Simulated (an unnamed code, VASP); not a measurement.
**One calculation of Ag, two programs**

POSCAR

```
Ag
1.0
    0.0000000000      1.9920225000      2.0431000000
    1.9920225000      0.0000000000      2.0431000000
    1.9920225000      1.9920225000      0.0000000000
Ag
1
Direct
    0.0000000000      0.0000000000      0.0000000000
```

Contents of INCAR.step1:

```
PREC     = Accurate       # precision mode
ENCUT    = 520            # plane-wave cutoff, eV
ISMEAR   = 0              # smearing method
SIGMA    = 0.15           # smearing width, eV
LREAL    = F              # projectors in reciprocal space
LASPH    = T              # aspherical terms in the spheres
NELM     = 60             # most SCF steps
NBANDS   = 12             # bands
GGA      = PE             # functional
ALGO     = Normal         # electronic algorithm
EDIFF    = 1E-4           # SCF threshold, eV
LWAVE    = T              # write WAVECAR
LCHARG   = F              # write CHGCAR
```

The input INCAR.step2:

```
PREC     = Accurate       # precision mode
ENCUT    = 520            # plane-wave cutoff, eV
EDIFF    = 1E-6           # SCF threshold, eV
ISMEAR   = 0              # smearing method
SIGMA    = 0.15           # smearing width, eV
LREAL    = F              # projectors in reciprocal space
LASPH    = T              # aspherical terms in the spheres
NELM     = 60             # most SCF steps
ALGO     = Normal         # electronic algorithm
ISIF     = 2              # what is computed and relaxed
LWAVE    = F              # write WAVECAR
LCHARG   = T              # write CHGCAR
METAGGA  = R2SCAN         # meta-GGA
LMIXTAU  = T            
LELF     = T              # ELF
LVHAR    = T            
NBANDS   = 12             # bands
ISTART   = 1
```

KPOINTS

```
regular mesh
0
Gamma
  20 20 20
```

Input for the unnamed code:

```yaml
crystal:
  lattice:
    - [0.0, 1.9920225, 2.0431]
    - [1.9920225, 0.0, 2.0431]
    - [1.9920225, 1.9920225, 0.0]
  atoms:
    - { symbol: Ag, position: [0.0, 0.0, 0.0] }
basis:
  ecutwfc: 500
kpoints:
  mp_grid: { grid: [20, 20, 20] }
hamiltonian:
  xc: r2scan
scf:
  occupations: { method: gaussian, width: 0.15 }
output:
  forces: true
  stress: true
  eigenvalues: true
```

Change from the starting cell: strain -0.025 along x and y, +0.000 along z, atoms carried along.

Alike in both runs: task single point; functional r2SCAN; k mesh 20 × 20 × 20; occupations gaussian, width 0.15 eV; no spin polarisation.

|  | VASP | unnamed code |
| --- | --- | --- |
| version | VASP 6.6.1 | unnamed code |
| potentials or method | VASP PAW PBE potentials, release 64 (Ag) | scalar-relativistic, plane waves, PAW |
| plane-wave cutoff (eV) | 520 | 500 |
| valence electrons in the cell | 11 | 19 |

The unnamed code gave:

* gap on the k mesh at the Fermi level (eV): none
* pressure (GPa): 8.0
* traceless stress, the component that is largest in VASP (GPa): -0.86

Question: What did VASP give for the same quantities?

Answer: gap on the k mesh at the Fermi level (eV): none; pressure (GPa): 8.2; traceless stress, the component that is largest in VASP (GPa): -0.88.

VASP's potentials were made for PBE, not for r2SCAN. A gap of «none» marks a metal or a gap that the smearing closes. With one functional, cell and mesh, what is left measures potentials, basis and numerics. VASP's potentials hold 11 valence electrons a cell and the unnamed code's 19, so a difference there can come from the potentials and not from the codes.

Run times:

- unnamed code: 16 s of wall time on 1 thread of an AMD EPYC 7R43 (Zen 3), started by `dft run input.yaml --threads 1 --pin off --max-ram 2560MiB --backend cpu --events-out ev --progress --plain --runs-dir out`.

Each run was timed once on a host shared with other jobs, which can slow it. A time includes anything else that the run computed. The unnamed code was a development build.
